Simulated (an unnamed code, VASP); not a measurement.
**One calculation of Ca, two programs**

```xyz
6
Lattice="3.9004 0.0000 0.0000 -1.9502 3.3779 0.0000 0.0000 0.0000 19.2339" Properties=species:S:1:pos:R:3 pbc="T T T"
Ca    1.9502    1.1260   17.6369
Ca    0.0000    0.0000    4.8085
Ca    1.9502    1.1260   11.2139
Ca    0.0000    2.2519    8.0199
Ca    0.0000    0.0000   14.4254
Ca    0.0000    2.2519    1.5970
```

Alike in both runs: functional PBE; k mesh 12 × 12 × 2; occupations gaussian, width 0.1 eV; no spin polarisation.

The unnamed code relaxed the structure, and its values are those at the end. VASP's run is a single point on that final structure, the one shown.

|  | VASP | unnamed code |
| --- | --- | --- |
| version | VASP 6.6.1 | unnamed code |
| potentials or method | VASP PAW PBE potentials, release 64 (Ca_sv) | scalar-relativistic, plane waves, PAW |
| plane-wave cutoff (eV) | 520 | 420 |
| valence electrons in the cell | 60 | 60 |

```tsv
	VASP	unnamed code	unnamed code less VASP
gap on the k mesh at the Fermi level (eV)	none	none	-
pressure (GPa)	0.0	0.0	-0.01
```

A gap of «none» marks a metal or a gap that the smearing closes.

Cost of the runs:

|  | unnamed code | VASP |
| --- | --- | --- |
| wall time | 75 s | not given |
| run on | 1 thread | 1 core |
| processor | Intel Xeon at 2.7 GHz | Intel Xeon Platinum 8488C (Sapphire Rapids) |
| launch command | `dft run input.yaml --threads 1 --pin off --max-ram 2560MiB --backend cpu --events-out ev --progress --plain --runs-dir out` | `mpirun -np 1 vasp_std > vasp.out` |

Each run was timed once on a host shared with other jobs, which can slow it. The unnamed code's time covers its whole relaxation, of 4 steps. The unnamed code was a development build. These times show the scale of the cost.
